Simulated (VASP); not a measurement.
# YSb5Se2 (P-62m) in VASP: relaxation of cell and atoms with PBE

Aim: the relaxation of cell and atoms of YSb5Se2 with PBE.

Program: VASP 6.6.1. These are calculated values, not measurements. Logs are shortened: lines on timing, memory, paths and dates and some standing lists are left out, and cuts for length are marked.

**1. The cell of the first run**

The structure is hexagonal, space group P-62m (No. 189). The conventional cell has a = 7.136 Å, b = 7.136 Å, c = 5.711 Å, α = 90.00°, β = 90.00°, γ = 120.00°. Y (site symmetry -62m) has 12 Sb at 3.33 to 4.12 Å within 4.4 Å. Within 3.7 Å of Sb (site symmetry m2m) lie 2 Se at 2.77 Å and 2 Sb at 2.97 Å and 2 Y at 3.33 Å. Within 3.8 Å of Sb (site symmetry -6) lie 2 Se at 2.86 Å. Se (site symmetry -6) has 5 Sb at 2.77 to 2.86 Å within 3.7 Å.

The cell was generated, and may not be a known phase.

**2. Relaxation of cell and atoms, PBE**

The input, INCAR:

```
  ALGO = Normal
  EDIFF = 1E-6
  EDIFFG = -0.01
  ENCUT = 600
  GGA = PE
  IBRION = 2
  ISIF = 3
  ISMEAR = 0
  LASPH = T
  LCHARG = F
  LREAL = F
  LWAVE = F
  NELM = 100
  NSW = 100
  PREC = Accurate
  SIGMA = 0.1
```

The input, KPOINTS:

```
k-points
0
Gamma
  6 6 8
```

The input, POSCAR:

```
YSb5Se2
1.0
    7.1355932572      0.0000000000      0.0000000000
   -3.5677966286      6.1796050318      0.0000000000
    0.0000000000      0.0000000000      5.7113276210
Y Sb Se
1 5 2
Direct
    0.0000000000      0.0000000000      0.5000000000
    0.2402625992      0.0000000000      0.0000000000
    0.0000000000      0.2402625992      0.0000000000
    0.7597374008      0.7597374008      0.0000000000
    0.3333333333      0.6666666667      0.5000000000
    0.6666666667      0.3333333333      0.5000000000
    0.3333333333      0.6666666667      0.0000000000
    0.6666666667      0.3333333333      0.0000000000
```

Potentials or basis: VASP PAW PBE potentials, release 64 (Y_sv, Sb, Se).

Command:

```bash
cat potpaw_PBE.64/Y_sv/POTCAR potpaw_PBE.64/Sb/POTCAR potpaw_PBE.64/Se/POTCAR > POTCAR
mpirun -np 1 vasp_std > vasp.out
```

OUTCAR:

```text
EDIFF = 1E-6
   EDIFFG = -0.01
   ENCUT = 600
   GGA = PE
   IBRION = 2
   ISIF = 3
   ISMEAR = 0
   LASPH = T
   LREAL = F
   NELM = 100
   NSW = 100
   PREC = Accurate

 ion  position               nearest neighbor table
   1  0.000  0.000  0.500-   3 3.33   4 3.33   3 3.33   4 3.33   2 3.33   2 3.33
   2  0.240  0.000  0.000-   7 2.77   8 2.77   3 2.97   4 2.97   1 3.33   1 3.33
   3  0.000  0.240  0.000-   8 2.77   7 2.77   4 2.97   2 2.97   1 3.33   1 3.33
   4  0.760  0.760  0.000-   8 2.77   7 2.77   3 2.97   2 2.97   1 3.33   1 3.33
   5  0.333  0.667  0.500-   7 2.86   7 2.86
   6  0.667  0.333  0.500-   8 2.86   8 2.86
   7  0.333  0.667  0.000-   2 2.77   3 2.77   4 2.77   5 2.86   5 2.86
   8  0.667  0.333  0.000-   3 2.77   2 2.77   4 2.77   6 2.86   6 2.86

  LATTYP: Found a hexagonal cell.
 ALAT       =     7.1355932572
 C/A-ratio  =     0.8003998287

  Lattice vectors:

 A1 = (   7.1355932572,   0.0000000000,   0.0000000000)
 A2 = (  -3.5677966286,   6.1796050318,   0.0000000000)
 A3 = (   0.0000000000,   0.0000000000,   5.7113276210)

Analysis of symmetry for initial positions (statically):
=====================================================================
 Subroutine PRICEL returns:
 Original cell was already a primitive cell.

 Routine SETGRP: Setting up the symmetry group for a
 hexagonal supercell.

 Subroutine GETGRP returns: Found 12 space group operations
 (whereof 12 operations were pure point group operations)
 out of a pool of 24 trial point group operations.

The static configuration has the point symmetry D_3h.

Analysis of symmetry for dynamics (positions and initial velocities):
=====================================================================
 Subroutine PRICEL returns:
 Original cell was already a primitive cell.

 Routine SETGRP: Setting up the symmetry group for a
 hexagonal supercell.

 Subroutine GETGRP returns: Found 12 space group operations
 (whereof 12 operations were pure point group operations)
 out of a pool of 24 trial point group operations.

The dynamic configuration has the point symmetry D_3h.

 Subroutine INISYM returns: Found 12 space group operations
 (whereof 12 operations are pure point group operations),
 and found     1 'primitive' translations

----------------------------------------------------------------------------------------

                                     Primitive cell

  volume of cell :     251.8418

  direct lattice vectors                    reciprocal lattice vectors
     7.135593257  0.000000000  0.000000000     0.140142517  0.080911320  0.000000000
    -3.567796629  6.179605032  0.000000000     0.000000000  0.161822640  0.000000000
     0.000000000  0.000000000  5.711327621     0.000000000  0.000000000  0.175090639

  length of vectors
     7.135593257  7.135593257  5.711327621     0.161822640  0.161822640  0.175090639

  position of ions in fractional coordinates (direct lattice)
     0.000000000  0.000000000  0.500000000
     0.240262599  0.000000000  0.000000000
     0.000000000  0.240262599  0.000000000
     0.759737401  0.759737401  0.000000000
     0.333333333  0.666666667  0.500000000
     0.666666667  0.333333333  0.500000000
     0.333333333  0.666666667  0.000000000
     0.666666667  0.333333333  0.000000000

  ion indices of the primitive-cell ions
   primitive index   ion index
                 1           1
                 2           2
                 3           3
                 4           4
                 5           5
                 6           6
                 7           7
                 8           8

----------------------------------------------------------------------------------------

 KPOINTS: k-points

Automatic generation of k-mesh.
 Grid dimensions read from file:
 generate k-points for:    6    6    8

 Generating k-lattice:

  Cartesian coordinates                     Fractional coordinates (reciprocal lattice)
     0.023357086  0.013485220  0.000000000     0.166666667 -0.000000000  0.000000000
     0.000000000  0.026970440  0.000000000     0.000000000  0.166666667  0.000000000
     0.000000000  0.000000000  0.021886330     0.000000000  0.000000000  0.125000000

  Length of vectors
     0.026970440  0.026970440  0.021886330

  Shift w.r.t. Gamma in fractional coordinates (k-lattice)
     0.000000000  0.000000000  0.000000000

 Subroutine IBZKPT returns following result:
 ===========================================

 Found     35 irreducible k-points:

 Following reciprocal coordinates:
            Coordinates               Weight
  0.000000  0.000000  0.000000      1.000000
  0.166667 -0.000000  0.000000      6.000000
  0.333333 -0.000000  0.000000      6.000000
  0.500000  0.000000  0.000000      3.000000
  0.166667  0.166667  0.000000      6.000000
  0.333333  0.166667  0.000000     12.000000
[... 16 lines left out ...]
  0.166667 -0.000000  0.375000     12.000000
  0.333333 -0.000000  0.375000     12.000000
 [... further k-points ...]
   k-points           NKPTS =     35   k-points in BZ     NKDIM =     35   number of bands    NBANDS=     29
   number of dos      NEDOS =    301   number of ions     NIONS =      8
   total plane-waves  NPLWV = 172800
   dimension x,y,z NGX =    60 NGY =   60 NGZ =   48
   dimension x,y,z NGXF=   120 NGYF=  120 NGZF=   96
   ions per type =               1   5   2
   NGX,Y,Z   is equivalent  to a cutoff of  13.98, 13.98, 13.97 a.u.
   NGXF,Y,Z  is equivalent  to a cutoff of  27.96, 27.96, 27.94 a.u.
 SYSTEM =  unknown system
   PREC   = accura    normal or accurate (medium, high low for compatibility)
   ISTART =      0    job   : 0-new  1-cont  2-samecut
   ICHARG =      2    charge: 1-file 2-atom 10-const
   ISPIN  =      1    spin polarized calculation?
   LNONCOLLINEAR =      F non collinear calculations
   LSORBIT =      F    spin-orbit coupling
   LASPH  =      T    aspherical Exc in radial PAW
   ENCUT  =  600.0 eV  44.10 Ry    6.64 a.u.  14.25 14.25 11.41*2*pi/ulx,y,z
   NELM   =    100;   NELMIN=  2; NELMDL= -5     # of ELM steps
   EDIFF  = 0.1E-05   stopping-criterion for ELM
   LREAL  =      F    real-space projection
   EDIFFG = -.1E-01   stopping-criterion for IOM
   NSW    =    100    number of steps for IOM
   IBRION =      2    ionic relax: 0-MD 1-quasi-New 2-CG
   NFREE  =      1    steps in history (QN), initial steepest desc. (CG)
   ISIF   =      3    stress and relaxation
   ISYM   =      2    0-nonsym 1-usesym 2-fastsym
   POTIM  = 0.5000    time-step for ionic-motion
   TEBEG  =    0.0;   TEEND  =   0.0 temperature during run
   PSTRESS=    0.0 pullay stress
   NELECT =      48.0000    total number of electrons
   NUPDOWN=      -1.0000    fix difference up-down
   EMIN   =  10.00;   EMAX   =-10.00  energy-range for DOS
   EFERMI =   0.00;   METHOD = LEGACY
   ISMEAR =     0;   SIGMA  =   0.10  broadening in eV -4-tet -1-fermi 0-gaus
   EFERMI_NEDOS =   21; number of points for ismear=-14 and -15
   IALGO  =     38    algorithm
   IMIX   =      4    mixing-type and parameters
     AMIX     =   0.40;   BMIX     =  1.00
     AMIX_MAG =   1.60;   BMIX_MAG =  1.00
  volume/ion in A,a.u.               =      31.48       212.44
  Fermi-wavevector in a.u.,A,eV,Ry     =   0.942134  1.780375 12.076752  0.887616
  Thomas-Fermi vector in A             =   2.069713
   LORBIT       =      0    0 simple, 1 ext, 2 COOP (PROOUT), +10 PAW based schemes
   GGA     = PE    functional components
   LHFCALC =     F    Hartree Fock is set to
   AEXX    =    0.0000 exact exchange contribution
   IVDW    =     0    specifies the selected vdW correction
   LEPSILON=     F    determine dielectric tensor
   LRPA    =     F    only Hartree local field effects (RPA)
 conjugate gradient relaxation of ions
 non-spin polarized calculation
 Gauss-broadening in eV      SIGMA  =   0.10
  energy-cutoff  :      600.00
  volume of cell :      251.84
 maximum number of plane-waves:      8446
 NGX is ok and might be reduce to    60

--------------------------------------- Ionic step        1  -------------------------------------------

 number of electron      48.0000001 magnetization

 Free energy of the ion-electron system (eV)
  ---------------------------------------------------
  ext. energy  EPLUGINS =         0.00000000
  ---------------------------------------------------
  free energy    TOTEN  =       -33.22788273 eV

  energy without entropy =      -33.19502445  energy(sigma->0) =      -33.21145359

------------------------ aborting loop because EDIFF is reached ----------------------------------------

  FORCE on cell =-STRESS in cart. coord.  units (eV):
  Direction    XX          YY          ZZ          XY          YZ          ZX
  --------------------------------------------------------------------------------------
  -------------------------------------------------------------------------------------
  Total        0.8848697      0.8848697     -2.0969508      0.0000000      0.0000000      0.0000000
  in kB        5.6293989      5.6293989    -13.3404643      0.0000000      0.0000000      0.0000000
  external PRESSURE =      -0.6938888 kB  Pullay stress =       0.0000000 kB
[... 113 lines left out ...]
--------------------------------------- Ionic step        4  -------------------------------------------

 number of electron      48.0000001 magnetization

 E-fermi :   5.0321     XC(G=0):  -9.1207

 val. band max:        5.0305187209   @ k =   0.3333   0.3333   0.0000
 cond. band min:       5.0369860873   @ k =   0.1667  -0.0000   0.1250
 fundamental gap:      0.0064673664
 Fermi energy:         5.0320853580

 k-point     1 :       0.0000    0.0000    0.0000
  band No.  band energies     occupation
      1     -38.4518      2.00000
      2     -18.4333      2.00000
      3     -18.4333      2.00000
      4     -18.3094      2.00000
      5      -9.3758      2.00000
      6      -8.7307      2.00000
[... 757 lines left out ...]
     28       6.1072      0.00000
     29       6.4360      0.00000

 [... further k-points ...]
[... 5 lines left out ...]
  --------------------------------------------------------------------------------------
  -------------------------------------------------------------------------------------
  Total       -0.0787514     -0.0787514     -0.0805273      0.0000000      0.0000000      0.0000000
  in kB       -0.4994122     -0.4994122     -0.5106743      0.0000000      0.0000000      0.0000000
  external PRESSURE =      -0.5031662 kB  Pullay stress =       0.0000000 kB
[... 71 lines left out ...]
--------------------------------------- Ionic step        6  -------------------------------------------

 number of electron      48.0000000 magnetization

 Free energy of the ion-electron system (eV)
  ---------------------------------------------------
  ext. energy  EPLUGINS =         0.00000000
  ---------------------------------------------------
  free energy    TOTEN  =       -33.24925648 eV

  energy without entropy =      -33.21400623  energy(sigma->0) =      -33.23163135

 E-fermi :   5.0411     XC(G=0):  -9.1245

 val. band max:        5.0385592255   @ k =   0.3333   0.3333   0.0000
 cond. band min:       5.0460738145   @ k =   0.1667  -0.0000   0.1250
 fundamental gap:      0.0075145890
 Fermi energy:         5.0410694724

 k-point     1 :       0.0000    0.0000    0.0000
  band No.  band energies     occupation
      1     -38.4384      2.00000
      2     -18.4204      2.00000
      3     -18.4204      2.00000
      4     -18.2973      2.00000
      5      -9.3696      2.00000
      6      -8.7229      2.00000
[... 757 lines left out ...]
     28       6.1179      0.00000
     29       6.4478      0.00000

 [... further k-points ...]
[... 5 lines left out ...]
  --------------------------------------------------------------------------------------
  -------------------------------------------------------------------------------------
  Total       -0.0158101     -0.0158101     -0.0203850     -0.0000000      0.0000000      0.0000000
  in kB       -0.1003588     -0.1003588     -0.1293991     -0.0000000      0.0000000      0.0000000
  external PRESSURE =      -0.1100389 kB  Pullay stress =       0.0000000 kB
[... 23 lines left out ...]
  FREE ENERGIE OF THE ION-ELECTRON SYSTEM (eV)
  ---------------------------------------------------
  free  energy   TOTEN  =       -33.2492564765 eV

  energy  without entropy=      -33.2140062320  energy(sigma->0) =      -33.23163135

 reached required accuracy - stopping structural energy minimisation
```

Wall time 13 min (1 thread of Intel Xeon 6975P-C (Granite Rapids), shared host); peak memory 0.7 GiB.

Results:

```
Free energy                           : -33.2493 eV
Relaxed volume                        : 31.55 Å³/atom
Relaxed cell                          : a = 7.192 Å, b = 7.192 Å, c = 5.634 Å, α = 90.00°, β = 90.00°, γ = 120.00°
Space group after relaxing (to 0.1 Å) : P-62m (No. 189)
Energy gained by relaxing             : 2.7 meV/atom
Ionic steps                           : 6
Pressure after relaxing               : 0.0 GPa
Largest force after relaxing          : 0.005 eV/Å
Band gap on the k mesh                : zero (bands 24 and 25 overlap by 1.18 eV)
```

Forces on the atoms (eV/Å):
```
Y    0.000  0.000  0.000
Sb  -0.005  0.000  0.000
Sb   0.003 -0.005  0.000
Sb   0.003  0.005  0.000
Sb   0.000  0.000  0.000
Sb   0.000  0.000  0.000
Se   0.000  0.000  0.000
Se   0.000  0.000  0.000
```

Step by step:
```
step  energy change (eV)  largest force (eV/Å)  pressure (GPa)  volume (Å³)
   1              0.0000                0.0625           -0.07       251.84
   2             -0.0202                0.0417            0.16       251.32
   3             -0.0205                0.0400            0.19       251.24
   4             -0.0213                0.0234           -0.05       252.64
   5             -0.0213                0.0258           -0.02       252.45
   6             -0.0214                0.0054           -0.01       252.40
```

Final structure:
```xyz
8
Lattice="7.1922 0.0000 0.0000 -3.5961 6.2286 0.0000 0.0000 0.0000 5.6342" Properties=species:S:1:pos:R:3 pbc="T T T"
Y     7.1922    0.0000    2.8171
Sb    1.7214    0.0000    5.6342
Sb   -0.8607    1.4907    0.0000
Sb    2.7354    4.7379    0.0000
Sb    0.0000    4.1524    2.8171
Sb    3.5961    2.0762    2.8171
Se    0.0000    4.1524    0.0000
Se    3.5961    2.0762    0.0000
```

Caveat: spin-orbit coupling is left out, which moves the levels of the heavy elements.
